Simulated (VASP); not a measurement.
# TiC (Fm-3m) in VASP: single point with PBE

Aim: the single point of TiC with PBE.

Program: VASP 6.6.1. These are calculated values, not measurements. Logs are shortened: lines on timing, memory, paths and dates and some standing lists are left out, and cuts for length are marked.

### 1 The cell of the first run

The structure is cubic, space group Fm-3m (No. 225). The conventional cell has a = 4.333 Å, b = 4.333 Å, c = 4.333 Å, α = 90.00°, β = 90.00°, γ = 90.00°. Ti (site symmetry m-3m) has 6 C at 2.17 Å within 2.9 Å. Within 2.9 Å of C (site symmetry m-3m) lie 6 Ti at 2.17 Å.

### 2 Single point, PBE

INCAR reads:

```
SYSTEM = TiC
ALGO     = Normal         ! electronic algorithm
EDIFF    = 1E-6           ! SCF threshold, eV
ENCUT    = 600            ! plane-wave cutoff, eV
GGA      = PE             ! functional
GGA_COMPAT= .FALSE.      
ISIF     = 2              ! what is computed and relaxed
ISMEAR   = 0              ! smearing method
LASPH    = .TRUE.         ! aspherical terms in the spheres
LCHARG   = .TRUE.         ! write CHGCAR
LELF     = .TRUE.         ! ELF
LREAL    = .FALSE.        ! projectors in reciprocal space
LVHAR    = .TRUE.       
LWAVE    = .FALSE.        ! write WAVECAR
NBANDS   = 15             ! bands
NELM     = 120            ! most SCF steps
PREC     = Accurate       ! precision mode
SIGMA    = 0.1            ! smearing width, eV
```

KPOINTS reads:

```
k-points
0
G
  16 16 16
  0 0 0
```

POSCAR reads:

```
TiC
1.0
    0.0000000000      2.1664285092      2.1664285092
    2.1664285092      0.0000000000      2.1664285092
    2.1664285092      2.1664285092      0.0000000000
Ti C
1 1
Direct
    0.0000000000      0.0000000000      0.0000000000
    0.5000000000      0.5000000000      0.5000000000
```

Potentials or basis: VASP PAW PBE potentials, release 64 (Ti_sv, C).

Launch:

```bash
$ cat potpaw_PBE.64/Ti_sv/POTCAR potpaw_PBE.64/C/POTCAR > POTCAR
$ mpirun -np 1 vasp_std > vasp.out
```

OUTCAR:

```text
SYSTEM = TiC
   EDIFF = 1E-6
   ENCUT = 600
   GGA = PE
   ISIF = 2
   ISMEAR = 0
   LASPH = .TRUE.
   LREAL = .FALSE.
   NELM = 120
   PREC = Accurate

 ion  position               nearest neighbor table
   1  0.000  0.000  0.000-   2 2.17   2 2.17   2 2.17   2 2.17   2 2.17   2 2.17
   2  0.500  0.500  0.500-   1 2.17   1 2.17   1 2.17   1 2.17   1 2.17   1 2.17

  LATTYP: Found a face centered cubic cell.
 ALAT       =     4.3328570184

  Lattice vectors:

 A1 = (   0.0000000000,   2.1664285092,   2.1664285092)
 A2 = (   2.1664285092,   0.0000000000,   2.1664285092)
 A3 = (   2.1664285092,   2.1664285092,   0.0000000000)

Analysis of symmetry for initial positions (statically):
=====================================================================
 Subroutine PRICEL returns:
 Original cell was already a primitive cell.

 Routine SETGRP: Setting up the symmetry group for a
 face centered cubic supercell.

 Subroutine GETGRP returns: Found 48 space group operations
 (whereof 48 operations were pure point group operations)
 out of a pool of 48 trial point group operations.

The static configuration has the point symmetry O_h .

Analysis of symmetry for dynamics (positions and initial velocities):
=====================================================================
 Subroutine PRICEL returns:
 Original cell was already a primitive cell.

 Routine SETGRP: Setting up the symmetry group for a
 face centered cubic supercell.

 Subroutine GETGRP returns: Found 48 space group operations
 (whereof 48 operations were pure point group operations)
 out of a pool of 48 trial point group operations.

The dynamic configuration has the point symmetry O_h .

 Subroutine INISYM returns: Found 48 space group operations
 (whereof 48 operations are pure point group operations),
 and found     1 'primitive' translations

----------------------------------------------------------------------------------------

                                     Primitive cell

  volume of cell :      20.3359

  direct lattice vectors                    reciprocal lattice vectors
     0.000000000  2.166428509  2.166428509    -0.230794599  0.230794599  0.230794599
     2.166428509  0.000000000  2.166428509     0.230794599 -0.230794599  0.230794599
     2.166428509  2.166428509  0.000000000     0.230794599  0.230794599 -0.230794599

  length of vectors
     3.063792580  3.063792580  3.063792580     0.399747972  0.399747972  0.399747972

  position of ions in fractional coordinates (direct lattice)
     0.000000000  0.000000000  0.000000000
     0.500000000  0.500000000  0.500000000

  ion indices of the primitive-cell ions
   primitive index   ion index
                 1           1
                 2           2

----------------------------------------------------------------------------------------

 KPOINTS: k-points

Automatic generation of k-mesh.
 Grid dimensions read from file:
 generate k-points for:   16   16   16

 Generating k-lattice:

  Cartesian coordinates                     Fractional coordinates (reciprocal lattice)
    -0.014424662  0.014424662  0.014424662     0.062500000  0.000000000  0.000000000
     0.014424662 -0.014424662  0.014424662     0.000000000  0.062500000  0.000000000
     0.014424662  0.014424662 -0.014424662     0.000000000  0.000000000  0.062500000

  Length of vectors
     0.024984248  0.024984248  0.024984248

  Shift w.r.t. Gamma in fractional coordinates (k-lattice)
     0.000000000  0.000000000  0.000000000

 Subroutine IBZKPT returns following result:
 ===========================================

 Found    145 irreducible k-points:

 Following reciprocal coordinates:
            Coordinates               Weight
  0.000000  0.000000  0.000000      1.000000
  0.062500  0.000000  0.000000      8.000000
  0.125000  0.000000  0.000000      8.000000
  0.187500  0.000000  0.000000      8.000000
  0.250000  0.000000  0.000000      8.000000
  0.312500  0.000000  0.000000      8.000000
[... 16 lines left out ...]
 -0.125000  0.062500  0.000000     24.000000
 -0.062500  0.062500  0.000000     12.000000
 [... further k-points ...]
   k-points           NKPTS =    145   k-points in BZ     NKDIM =    145   number of bands    NBANDS=     15
   number of dos      NEDOS =    301   number of ions     NIONS =      2
   total plane-waves  NPLWV =  13824
   dimension x,y,z NGX =    24 NGY =   24 NGZ =   24
   dimension x,y,z NGXF=    48 NGYF=   48 NGZF=   48
   ions per type =               1   1
   NGX,Y,Z   is equivalent  to a cutoff of  13.02, 13.02, 13.02 a.u.
   NGXF,Y,Z  is equivalent  to a cutoff of  26.05, 26.05, 26.05 a.u.
 SYSTEM =  TiC
   PREC   = accura    normal or accurate (medium, high low for compatibility)
   ISTART =      0    job   : 0-new  1-cont  2-samecut
   ICHARG =      2    charge: 1-file 2-atom 10-const
   ISPIN  =      1    spin polarized calculation?
   LNONCOLLINEAR =      F non collinear calculations
   LSORBIT =      F    spin-orbit coupling
   LASPH  =      T    aspherical Exc in radial PAW
   ENCUT  =  600.0 eV  44.10 Ry    6.64 a.u.   6.12  6.12  6.12*2*pi/ulx,y,z
   NELM   =    120;   NELMIN=  2; NELMDL= -5     # of ELM steps
   EDIFF  = 0.1E-05   stopping-criterion for ELM
   LREAL  =      F    real-space projection
   EDIFFG = 0.1E-04   stopping-criterion for IOM
   NSW    =      0    number of steps for IOM
   IBRION =     -1    ionic relax: 0-MD 1-quasi-New 2-CG
   NFREE  =      0    steps in history (QN), initial steepest desc. (CG)
   ISIF   =      2    stress and relaxation
   ISYM   =      2    0-nonsym 1-usesym 2-fastsym
   POTIM  = 0.5000    time-step for ionic-motion
   TEBEG  =    0.0;   TEEND  =   0.0 temperature during run
   PSTRESS=    0.0 pullay stress
   NELECT =      16.0000    total number of electrons
   NUPDOWN=      -1.0000    fix difference up-down
   EMIN   =  10.00;   EMAX   =-10.00  energy-range for DOS
   EFERMI =   0.00;   METHOD = LEGACY
   ISMEAR =     0;   SIGMA  =   0.10  broadening in eV -4-tet -1-fermi 0-gaus
   EFERMI_NEDOS =   21; number of points for ismear=-14 and -15
   IALGO  =     38    algorithm
   IMIX   =      4    mixing-type and parameters
     AMIX     =   0.40;   BMIX     =  1.00
     AMIX_MAG =   1.60;   BMIX_MAG =  1.00
  volume/ion in A,a.u.               =      10.17        68.62
  Fermi-wavevector in a.u.,A,eV,Ry     =   1.511334  2.856007 31.077483  2.284131
  Thomas-Fermi vector in A             =   2.621405
   LORBIT       =      0    0 simple, 1 ext, 2 COOP (PROOUT), +10 PAW based schemes
   GGA     = PE    functional components
   LHFCALC =     F    Hartree Fock is set to
   AEXX    =    0.0000 exact exchange contribution
   IVDW    =     0    specifies the selected vdW correction
   LEPSILON=     F    determine dielectric tensor
   LRPA    =     F    only Hartree local field effects (RPA)
 non-spin polarized calculation
 Gauss-broadening in eV      SIGMA  =   0.10
  energy-cutoff  :      600.00
  volume of cell :       20.34
 maximum number of plane-waves:       700
   NGX = 13   NGY = 13   NGZ = 13

 number of electron      16.0000000 magnetization

 Free energy of the ion-electron system (eV)
  ---------------------------------------------------
  ext. energy  EPLUGINS =         0.00000000
  ---------------------------------------------------
  free energy    TOTEN  =       -18.71009536 eV

  energy without entropy =      -18.70805914  energy(sigma->0) =      -18.70907725

 E-fermi :   9.3948     XC(G=0): -12.6926

 val. band max:        9.3761066634   @ k =  -0.0625   0.0625   0.0000
 cond. band min:       9.3972814113   @ k =   0.1250   0.1250   0.0000
 fundamental gap:      0.0211747479
 Fermi energy:         9.3948314059

 k-point     1 :       0.0000    0.0000    0.0000
  band No.  band energies     occupation
      1     -47.1910      2.00000
      2     -23.2161      2.00000
      3     -23.2161      2.00000
      4     -23.2161      2.00000
      5      -2.9912      2.00000
      6      10.0939      0.00000
      7      10.0939      0.00000
      8      10.0939      0.00000
      9      11.0762      0.00000
     10      11.0762      0.00000
     11      11.0762      0.00000
     12      11.1114      0.00000
     13      11.1114      0.00000
     14      19.8685      0.00000
     15      23.4290      0.00000

 k-point     2 :       0.0625    0.0000    0.0000
  band No.  band energies     occupation
      1     -47.1882      2.00000
      2     -23.2356      2.00000
      3     -23.2179      2.00000
      4     -23.2179      2.00000
      5      -2.9033      2.00000
      6       9.6500      0.00031
      7       9.8853      0.00000
      8       9.8853      0.00000
      9      10.4265      0.00000
     10      10.4265      0.00000
     11      11.3150      0.00000
     12      12.0983      0.00000
     13      12.0983      0.00000
     14      20.0293      0.00000
     15      23.4644      0.00000

 k-point     3 :       0.1250    0.0000    0.0000
  band No.  band energies     occupation
      1     -47.1804      2.00000
      2     -23.2908      2.00000
      3     -23.2232      2.00000
      4     -23.2232      2.00000
      5      -2.6438      2.00000
      6       8.7731      2.00000
      7       9.1171      1.99991
      8       9.1171      1.99991
      9      10.5084      0.00000
     10      10.5084      0.00000
     11      11.6432      0.00000
     12      13.1587      0.00000
     13      13.1587      0.00000
     14      20.4193      0.00000
     15      23.4832      0.00000

 k-point     4 :       0.1875    0.0000    0.0000
  band No.  band energies     occupation
      1     -47.1687      2.00000
      2     -23.3726      2.00000
      3     -23.2309      2.00000
      4     -23.2309      2.00000
      5      -2.2292      2.00000
      6       7.7449      2.00000
      7       8.3580      2.00000
      8       8.3580      2.00000
      9      10.7913      0.00000
     10      10.7913      0.00000
     11      11.9300      0.00000
     12      14.2188      0.00000
     13      14.2188      0.00000
     14      20.7274      0.00000
     15      23.4604      0.00000
[... 307 lines left out ...]
 k-point    22 :      -0.1875    0.0625    0.0000
  band No.  band energies     occupation
      1     -47.1623      2.00000
      2     -23.4068      2.00000
      3     -23.2533      2.00000
      4     -23.2274      2.00000
      5      -1.9978      2.00000
      6       7.2784      2.00000
      7       7.9299      2.00000
      8       8.1944      2.00000
      9      10.7115      0.00000
     10      11.1992      0.00000
     11      12.1932      0.00000
     12      13.9732      0.00000
     13      15.1451      0.00000
     14      20.8600      0.00000
     15      23.4504      0.00000

 k-point    23 :      -0.1250    0.0625    0.0000
  band No.  band energies     occupation
      1     -47.1747      2.00000
      2     -23.3230      2.00000
      3     -23.2414      2.00000
      4     -23.2206      2.00000
      5      -2.4505      2.00000
      6       8.2829      2.00000
      7       8.6054      2.00000
      8       8.8171      2.00000
      9      10.4003      0.00000
     10      10.9464      0.00000
     11      11.9534      0.00000
     12      13.0067      0.00000
     13      14.1239      0.00000
     14      20.6815      0.00000
     15      23.4637      0.00000

 k-point    24 :      -0.0625    0.0625    0.0000
  band No.  band energies     occupation
      1     -47.1838      2.00000
      2     -23.2625      2.00000
      3     -23.2290      2.00000
      4     -23.2173      2.00000
      5      -2.7588      2.00000
      6       9.1832      1.99724
      7       9.3687      1.28862
      8       9.3761      1.20884
      9      10.2044      0.00000
     10      10.7782      0.00000
     11      11.6651      0.00000
     12      12.2208      0.00000
     13      13.0820      0.00000
     14      20.2763      0.00000
     15      23.4971      0.00000

 [... further k-points ...]

------------------------ aborting loop because EDIFF is reached ----------------------------------------

  FORCE on cell =-STRESS in cart. coord.  units (eV):
  Direction    XX          YY          ZZ          XY          YZ          ZX
  --------------------------------------------------------------------------------------
  -------------------------------------------------------------------------------------
  Total        0.0127777      0.0127777      0.0127777      0.0000000      0.0000000     -0.0000000
  in kB        1.0066984      1.0066984      1.0066984      0.0000000      0.0000000     -0.0000000
  external PRESSURE =       1.0066984 kB  Pullay stress =       0.0000000 kB

 VOLUME and BASIS-vectors are now :
 -----------------------------------------------------------------------------
  energy-cutoff  :      600.00
  volume of cell :       20.34
      direct lattice vectors                 reciprocal lattice vectors
     0.000000000  2.166428509  2.166428509    -0.230794599  0.230794599  0.230794599
     2.166428509  0.000000000  2.166428509     0.230794599 -0.230794599  0.230794599
     2.166428509  2.166428509  0.000000000     0.230794599  0.230794599 -0.230794599

 POSITION                                       TOTAL-FORCE (eV/Angst)
 -----------------------------------------------------------------------------------
      0.00000      0.00000      0.00000        -0.000000     -0.000000      0.000000
      2.16643      2.16643      2.16643         0.000000      0.000000     -0.000000
 -----------------------------------------------------------------------------------
    total drift:                                0.000000     -0.000000     -0.000000

  FREE ENERGIE OF THE ION-ELECTRON SYSTEM (eV)
  ---------------------------------------------------
  free  energy   TOTEN  =       -18.7100953594 eV

  energy  without entropy=      -18.7080591437  energy(sigma->0) =      -18.70907725
```

It took 28 s on 1 thread of Intel Xeon 8481C, shared host; peak memory 0.18 GiB.

What came out:

```yaml
Free_energy: -18.7101 eV
Pressure: 0.1 GPa
Band_gap_on_the_k_mesh: zero (bands 8 and 9 overlap by 1.10 eV)
```

The gap in the log of VASP goes by the Fermi energy; the results here count the filled bands.